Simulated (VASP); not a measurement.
# Ta2N (P-3m1) in VASP: a series of runs

The runs below take Ta2N through single point, with PBE.

Everything below comes from runs of VASP 6.6.1. Logs are shortened: lines on timing, memory, paths and dates and some standing lists are left out, and cuts for length are marked.

## 1. The cell of the first run

The structure is trigonal, space group P-3m1 (No. 164). The conventional cell has a = 3.274 Å, b = 3.274 Å, c = 4.381 Å, α = 90.00°, β = 90.00°, γ = 120.00°. Within 3.0 Å of Ta (site symmetry 3m) lie 3 N at 2.20 Å and 6 Ta at 2.86 to 2.93 Å. N (site symmetry -3m) has 6 Ta at 2.20 Å within 2.9 Å.

## 2. Single point, PBE

INCAR reads:

```
PREC = Accurate
ENCUT = 520
EDIFF = 1E-6
ISMEAR = 0
SIGMA = 0.15
LREAL = False
LASPH = True
NELM = 80
ALGO = Normal
ISIF = 2
LWAVE = False
LCHARG = False
GGA = PE
NBANDS = 20
```

KPOINTS reads:

```
Automatic mesh
0
Gamma
  18 18 12
```

POSCAR reads:

```
Ta2N
1.0
    3.2737718174      0.0000000000      0.0000000000
   -1.6368859087      2.8351695601      0.0000000000
    0.0000000000      0.0000000000      4.3806034788
Ta N
2 1
Direct
    0.6666666667      0.3333333333      0.7449050326
    0.3333333333      0.6666666667      0.2550949674
    0.0000000000      0.0000000000      0.0000000000
```

Potentials or basis: VASP PAW PBE potentials, release 64 (Ta_pv, N).

Command:

```console
$ cat potpaw_PBE.64/Ta_pv/POTCAR potpaw_PBE.64/N/POTCAR > POTCAR
$ mpirun -np 1 vasp_std > vasp.out
```

OUTCAR:

```text
PREC = Accurate
   ENCUT = 520
   EDIFF = 1E-6
   ISMEAR = 0
   LREAL = False
   LASPH = True
   NELM = 80
   ISIF = 2
   GGA = PE

 ion  position               nearest neighbor table
   1  0.667  0.333  0.745-   3 2.20   3 2.20   3 2.20   2 2.86   2 2.86   2 2.86   2 2.93   2 2.93
                             2 2.93
   2  0.333  0.667  0.255-   3 2.20   3 2.20   3 2.20   1 2.86   1 2.86   1 2.86   1 2.93   1 2.93
                             1 2.93
   3  0.000  0.000  0.000-   1 2.20   2 2.20   1 2.20   2 2.20   1 2.20   2 2.20

  LATTYP: Found a hexagonal cell.
 ALAT       =     3.2737718174
 C/A-ratio  =     1.3380906560

  Lattice vectors:

 A1 = (   3.2737718174,   0.0000000000,   0.0000000000)
 A2 = (  -1.6368859087,   2.8351695601,   0.0000000000)
 A3 = (   0.0000000000,   0.0000000000,   4.3806034788)

Analysis of symmetry for initial positions (statically):
=====================================================================
 Subroutine PRICEL returns:
 Original cell was already a primitive cell.

 Routine SETGRP: Setting up the symmetry group for a
 hexagonal supercell.

 Subroutine GETGRP returns: Found 12 space group operations
 (whereof 12 operations were pure point group operations)
 out of a pool of 24 trial point group operations.

The static configuration has the point symmetry D_3d.

Analysis of symmetry for dynamics (positions and initial velocities):
=====================================================================
 Subroutine PRICEL returns:
 Original cell was already a primitive cell.

 Routine SETGRP: Setting up the symmetry group for a
 hexagonal supercell.

 Subroutine GETGRP returns: Found 12 space group operations
 (whereof 12 operations were pure point group operations)
 out of a pool of 24 trial point group operations.

The dynamic configuration has the point symmetry D_3d.

 Subroutine INISYM returns: Found 12 space group operations
 (whereof 12 operations are pure point group operations),
 and found     1 'primitive' translations

----------------------------------------------------------------------------------------

                                     Primitive cell

  volume of cell :      40.6594

  direct lattice vectors                    reciprocal lattice vectors
     3.273771817  0.000000000  0.000000000     0.305458064  0.176356295  0.000000000
[... 86 lines left out ...]
   ENCUT  =  520.0 eV  38.22 Ry    6.18 a.u.   6.09  6.09  8.15*2*pi/ulx,y,z
   NELM   =     80;   NELMIN=  2; NELMDL= -5     # of ELM steps
   EDIFF  = 0.1E-05   stopping-criterion for ELM
   LREAL  =      F    real-space projection
   EDIFFG = 0.1E-04   stopping-criterion for IOM
   NSW    =      0    number of steps for IOM
   IBRION =     -1    ionic relax: 0-MD 1-quasi-New 2-CG
   NFREE  =      0    steps in history (QN), initial steepest desc. (CG)
   ISIF   =      2    stress and relaxation
   ISYM   =      2    0-nonsym 1-usesym 2-fastsym
   POTIM  = 0.5000    time-step for ionic-motion
   TEBEG  =    0.0;   TEEND  =   0.0 temperature during run
   PSTRESS=    0.0 pullay stress
   NELECT =      27.0000    total number of electrons
   NUPDOWN=      -1.0000    fix difference up-down
   EMIN   =  10.00;   EMAX   =-10.00  energy-range for DOS
   EFERMI =   0.00;   METHOD = LEGACY
   ISMEAR =     0;   SIGMA  =   0.15  broadening in eV -4-tet -1-fermi 0-gaus
   EFERMI_NEDOS =   21; number of points for ismear=-14 and -15
   IALGO  =     38    algorithm
   IMIX   =      4    mixing-type and parameters
     AMIX     =   0.40;   BMIX     =  1.00
     AMIX_MAG =   1.60;   BMIX_MAG =  1.00
  volume/ion in A,a.u.               =      13.55        91.46
  Fermi-wavevector in a.u.,A,eV,Ry     =   1.428266  2.699031 27.755102  2.039942
  Thomas-Fermi vector in A             =   2.548346
   LORBIT       =      0    0 simple, 1 ext, 2 COOP (PROOUT), +10 PAW based schemes
   GGA     = PE    functional components
   LHFCALC =     F    Hartree Fock is set to
   AEXX    =    0.0000 exact exchange contribution
   IVDW    =     0    specifies the selected vdW correction
   LEPSILON=     F    determine dielectric tensor
   LRPA    =     F    only Hartree local field effects (RPA)
 non-spin polarized calculation
 Gauss-broadening in eV      SIGMA  =   0.15
  energy-cutoff  :      520.00
  volume of cell :       40.66
 maximum number of plane-waves:      1116
   NGX = 13   NGY = 13   NGZ = 17

 number of electron      26.9999996 magnetization

 Free energy of the ion-electron system (eV)
  ---------------------------------------------------
  ext. energy  EPLUGINS =         0.00000000
  ---------------------------------------------------
  free energy    TOTEN  =       -33.85764538 eV

  energy without entropy =      -33.84643240  energy(sigma->0) =      -33.85203889

 E-fermi :   7.3049     XC(G=0): -12.8606

 val. band max:        7.3039666459   @ k =   0.2222   0.1111   0.0833
 cond. band min:       7.3180768623   @ k =   0.1667   0.1111   0.2500
 fundamental gap:      0.0141102164
 Fermi energy:         7.3049056975

 k-point     1 :       0.0000    0.0000    0.0000
  band No.  band energies     occupation
      1     -28.1922      2.00000
      2     -27.6195      2.00000
      3     -27.6195      2.00000
      4     -27.3522      2.00000
      5     -27.3522      2.00000
      6     -26.9884      2.00000
[... 541 lines left out ...]
     19      11.6713      0.00000
     20      12.7968      0.00000

 [... further k-points ...]

------------------------ aborting loop because EDIFF is reached ----------------------------------------

  FORCE on cell =-STRESS in cart. coord.  units (eV):
  Direction    XX          YY          ZZ          XY          YZ          ZX
  --------------------------------------------------------------------------------------
  -------------------------------------------------------------------------------------
  Total       -2.6709323     -2.6709323      7.8598617      0.0000000      0.0000000     -0.0000000
  in kB     -105.2475706   -105.2475706    309.7163283      0.0000000      0.0000000     -0.0000000
  external PRESSURE =      33.0737290 kB  Pullay stress =       0.0000000 kB

 VOLUME and BASIS-vectors are now :
 -----------------------------------------------------------------------------
  energy-cutoff  :      520.00
  volume of cell :       40.66
      direct lattice vectors                 reciprocal lattice vectors
     3.273771817  0.000000000  0.000000000     0.305458064  0.176356295  0.000000000
    -1.636885909  2.835169560  0.000000000     0.000000000  0.352712590  0.000000000
     0.000000000  0.000000000  4.380603479     0.000000000  0.000000000  0.228279050

 POSITION                                       TOTAL-FORCE (eV/Angst)
 -----------------------------------------------------------------------------------
      1.63689      0.94506      3.26313         0.000000      0.000000      1.217502
     -0.00000      1.89011      1.11747        -0.000000     -0.000000     -1.217502
      0.00000      0.00000      0.00000         0.000000      0.000000      0.000000
 -----------------------------------------------------------------------------------
    total drift:                                0.000000     -0.000000      0.000000

  FREE ENERGIE OF THE ION-ELECTRON SYSTEM (eV)
  ---------------------------------------------------
  free  energy   TOTEN  =       -33.8576453836 eV

  energy  without entropy=      -33.8464324001  energy(sigma->0) =      -33.85203889
```

Wall time 90 s (1 thread of Intel Xeon 6975P-C (Granite Rapids), shared host); peak memory 0.38 GiB.

Results:

* Free energy: -33.8576 eV
* Pressure: 3.3 GPa
* Largest force: 1.218 eV/Å
* Band gap on the k mesh: zero (an odd number of electrons rules out a gap without spin polarisation)

Forces on the atoms (eV/Å):
```
Ta   0.000  0.000  1.218
Ta   0.000  0.000 -1.218
N    0.000  0.000  0.000
```

Caveat: the stress differs along the axes, from -11 to 31 GPa; spin-orbit coupling is left out, which moves the levels of the heavy elements; forces of over 1 eV/Å act on the atoms, so gaps and moduli don't describe the material at rest.

## 3. Single point, PBE

INCAR reads:

```
SYSTEM = Ta2N
PREC = Accurate
ENCUT = 520
EDIFF = 1E-6
ISMEAR = 0
SIGMA = 0.15
LREAL = .FALSE.
LASPH = .TRUE.
NELM = 100
ALGO = Normal
ISIF = 2
LWAVE = .FALSE.
LCHARG = .FALSE.
GGA = PE
NBANDS = 20
```

KPOINTS reads:

```
Automatic mesh
0
G
  18 18 12
  0 0 0
```

POSCAR reads:

```
Ta2N
1.0
    2.9182845256      0.0000000000      0.0000000000
   -1.4591422628      2.5273085346      0.0000000000
    0.0000000000      0.0000000000      5.5128413016
Ta N
2 1
Direct
    0.6666666667      0.3333333333      0.7449050326
    0.3333333333      0.6666666667      0.2550949674
    0.0000000000      0.0000000000      0.0000000000
```

Potentials or basis: VASP PAW PBE potentials, release 64 (Ta_pv, N).

Command:

```console
$ cat potpaw_PBE.64/Ta_pv/POTCAR potpaw_PBE.64/N/POTCAR > POTCAR
$ mpirun -np 1 vasp_std > vasp.out
```

OUTCAR:

```text
SYSTEM = Ta2N
   PREC = Accurate
   ENCUT = 520
   EDIFF = 1E-6
   ISMEAR = 0
   LREAL = .FALSE.
   LASPH = .TRUE.
   NELM = 100
   ISIF = 2
   GGA = PE

 ion  position               nearest neighbor table
   1  0.667  0.333  0.745-   3 2.19   3 2.19   3 2.19   2 3.18   2 3.18   2 3.18   2 3.28   2 3.28
                             2 3.28
   2  0.333  0.667  0.255-   3 2.19   3 2.19   3 2.19   1 3.18   1 3.18   1 3.18   1 3.28   1 3.28
                             1 3.28
   3  0.000  0.000  0.000-   1 2.19   2 2.19   2 2.19   1 2.19   1 2.19   2 2.19

  LATTYP: Found a hexagonal cell.
 ALAT       =     2.9182845256
 C/A-ratio  =     1.8890691614

  Lattice vectors:

 A1 = (   2.9182845256,   0.0000000000,   0.0000000000)
 A2 = (  -1.4591422628,   2.5273085346,   0.0000000000)
 A3 = (   0.0000000000,   0.0000000000,   5.5128413016)

Analysis of symmetry for initial positions (statically):
=====================================================================
 Subroutine PRICEL returns:
 Original cell was already a primitive cell.

 Routine SETGRP: Setting up the symmetry group for a
 hexagonal supercell.

 Subroutine GETGRP returns: Found 12 space group operations
 (whereof 12 operations were pure point group operations)
[... 168 lines left out ...]

 val. band max:        7.0331300913   @ k =   0.0556   0.0000   0.5000
 cond. band min:       7.0360613980   @ k =   0.3333   0.0556   0.0000
 fundamental gap:      0.0029313067
 Fermi energy:         7.0341609088

 k-point     1 :       0.0000    0.0000    0.0000
  band No.  band energies     occupation
      1     -28.1773      2.00000
      2     -27.5600      2.00000
      3     -27.2777      2.00000
      4     -27.2777      2.00000
      5     -27.2377      2.00000
      6     -27.2377      2.00000
[... 541 lines left out ...]
     19      12.3737      0.00000
     20      12.8894      0.00000

 [... further k-points ...]

------------------------ aborting loop because EDIFF is reached ----------------------------------------

  FORCE on cell =-STRESS in cart. coord.  units (eV):
  Direction    XX          YY          ZZ          XY          YZ          ZX
  --------------------------------------------------------------------------------------
  -------------------------------------------------------------------------------------
  Total        3.9596257      3.9596257     -4.7625606      0.0000000      0.0000000      0.0000000
  in kB      156.0282822    156.0282822   -187.6677787      0.0000000      0.0000000      0.0000000
  external PRESSURE =      41.4629286 kB  Pullay stress =       0.0000000 kB

 VOLUME and BASIS-vectors are now :
 -----------------------------------------------------------------------------
  energy-cutoff  :      520.00
  volume of cell :       40.66
      direct lattice vectors                 reciprocal lattice vectors
     2.918284526  0.000000000  0.000000000     0.342667067  0.197838924  0.000000000
    -1.459142263  2.527308535  0.000000000     0.000000000  0.395677847  0.000000000
     0.000000000  0.000000000  5.512841302     0.000000000  0.000000000  0.181394665

 POSITION                                       TOTAL-FORCE (eV/Angst)
 -----------------------------------------------------------------------------------
      1.45914      0.84244      4.10654        -0.000000      0.000000     -0.898971
     -0.00000      1.68487      1.40630         0.000000     -0.000000      0.898971
      0.00000      0.00000      0.00000        -0.000000      0.000000      0.000000
 -----------------------------------------------------------------------------------
    total drift:                                0.000000     -0.000000      0.000000

  FREE ENERGIE OF THE ION-ELECTRON SYSTEM (eV)
  ---------------------------------------------------
  free  energy   TOTEN  =       -33.8619812253 eV

  energy  without entropy=      -33.8438033866  energy(sigma->0) =      -33.85289231
```

stdout:

```text
POSCAR found type information on POSCAR TaN
 POSCAR found :  2 types and       3 ions
 scaLAPACK will be used
 LDA part: xc-table for (Slater+PW92), standard interpolation
 POSCAR, INCAR and KPOINTS ok, starting setup
 FFT: planning ... GRIDC
 FFT: planning ... GRID_SOFT
 FFT: planning ... GRID
 WAVECAR not read
 entering main loop
```

It took 1.7 min on 1 thread of Intel Xeon 6975P-C (Granite Rapids), shared host; peak memory 0.39 GiB.

Results:

| Property | Result |
| --- | --- |
| Free energy | -33.8620 eV |
| Pressure | 4.1 GPa |
| Largest force | 0.899 eV/Å |
| Band gap on the k mesh | zero (an odd number of electrons rules out a gap without spin polarisation) |

Forces in eV/Å, atoms in the order of the input:
```
Ta   0.000  0.000 -0.899
Ta   0.000  0.000  0.899
N    0.000  0.000  0.000
```

Caveat: the stress differs along the axes, from -19 to 16 GPa; spin-orbit coupling is left out, which moves the levels of the heavy elements.

[end of part 1 of 2]
